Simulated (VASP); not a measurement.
Here is a VASP 6.6.1 calculation.

Contents of INCAR:

```
SYSTEM = Si16H4F
PREC     = Accurate       ! precision mode
ENCUT    = 520            ! plane-wave cutoff, eV
EDIFF    = 1E-7           ! SCF threshold, eV
ISMEAR   = -1             ! smearing method
SIGMA    = 0.02           ! smearing width, eV
LREAL    = Auto         
LASPH    = .TRUE.         ! aspherical terms in the spheres
NELM     = 150            ! most SCF steps
ALGO     = Normal         ! electronic algorithm
ISIF     = 2              ! what is computed and relaxed
LWAVE    = .FALSE.        ! write WAVECAR
LCHARG   = .FALSE.        ! write CHGCAR
ISPIN    = 2              ! spin polarisation
MAGMOM   = 0 0 0 0 0 0 0 0 0 0 0 0 0 0 0 0 0 0 0 0 1 ! initial moments
LORBIT   = 11             ! projections on sites
GGA      = PE             ! functional
NBANDS   = 58             ! bands
```

File KPOINTS:

```
regular mesh
0
G
  2 2 1
  0 0 0
```

Contents of POSCAR:

```
Si16H4F
1.0
    7.6791800000      0.0000000000      0.0000000000
    3.8395900000      6.6503650000      0.0000000000
    0.0000000000      0.0000000000     17.4187650000
H Si F
4 16 1
Direct
    0.1666667000      0.1666667000      0.0574094000
    0.6666667000      0.1666667000      0.0574094000
    0.1666667000      0.6666667000      0.0574094000
    0.6666667000      0.6666667000      0.0574094000
    0.1666667000      0.1666667000      0.1435234000
    0.6666667000      0.1666667000      0.1435234000
    0.1666667000      0.6666667000      0.1435234000
    0.6666667000      0.6666667000      0.1435234000
   -0.1664253086      0.3329060465      0.1871531903
    0.3333950830      0.3332258080      0.1873288273
   -0.1664113157      0.8336448774      0.1870907456
    0.3328912512      0.8336111859      0.1871873390
   -0.1681162654      0.3366279870      0.3232418938
    0.3320762659      0.3361328948      0.3236760769
   -0.1682332806      0.8357410203      0.3230965560
    0.3325821149      0.8358548839      0.3232590407
   -0.0013900603      0.0027739494      0.3666659171
    0.4987219723      0.0028872767      0.3638480443
   -0.0013041967      0.5030682326      0.3641073723
    0.4985621976      0.5030265316      0.3640804822
    0.9986043017      1.0019732936      0.4605920900
```

Potentials or basis: VASP PAW PBE potentials, release 64 (H, Si, F).

The run is started by

```sh
$ cat potpaw_PBE.64/H/POTCAR potpaw_PBE.64/Si/POTCAR potpaw_PBE.64/F/POTCAR > POTCAR
$ mpirun -np 1 vasp_std > vasp.out
```

(1) Predict the net moment.

(2) Predict the band gap on the k mesh.

## Answers

(1) 3.00 μB per cell.

(2) 0.61 eV.

Caveat: the k points lie up to 0.47 Å⁻¹ apart; there is no dipole correction, which matters where the two faces differ.

The PBE single point behind this (21 atoms in its input) took 17 min on one MPI rank of Intel Xeon 6975P-C (Granite Rapids). The host was shared with other jobs.
